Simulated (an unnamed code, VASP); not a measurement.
One calculation of CrCd, two programs

```
Cd Cr
1.0
     3.22864    0.02133    0.08424
     0.02133    3.49134    0.03952
     0.08424    0.03952    3.34386
Cd Cr
1 1
Direct
  0.42022 0.94919 0.61093
  0.91835 0.46030 0.09814
```

Alike in both runs: task single point; functional PBE; k mesh 3 × 3 × 3; no spin polarisation.

|  | VASP | unnamed code |
| --- | --- | --- |
| version | VASP 6.6.1 | unnamed-code development build |
| potentials or method | VASP PAW PBE potentials, release 64 (Cd, Cr_pv), cutoff 500 eV | all-electron full-potential LAPW, scalar-relativistic |
| occupations | fermi-dirac, width 0.15 eV | fermi-dirac |

```csv
,VASP,unnamed code,unnamed code less VASP
pressure (GPa),-12.1,-12.5,-0.41
"traceless stress, the component that is largest in VASP (GPa)",-2.72,-2.71,+0.010
rms of the force components (eV/Å),0.150,0.149,-0.0016
```

Atom by atom the forces differ by 0.002 eV/Å (rms over components). The unnamed code ran all-electron here, and VASP with PAW potentials.

The k mesh is coarse, so the values compare programs but aren't converged.
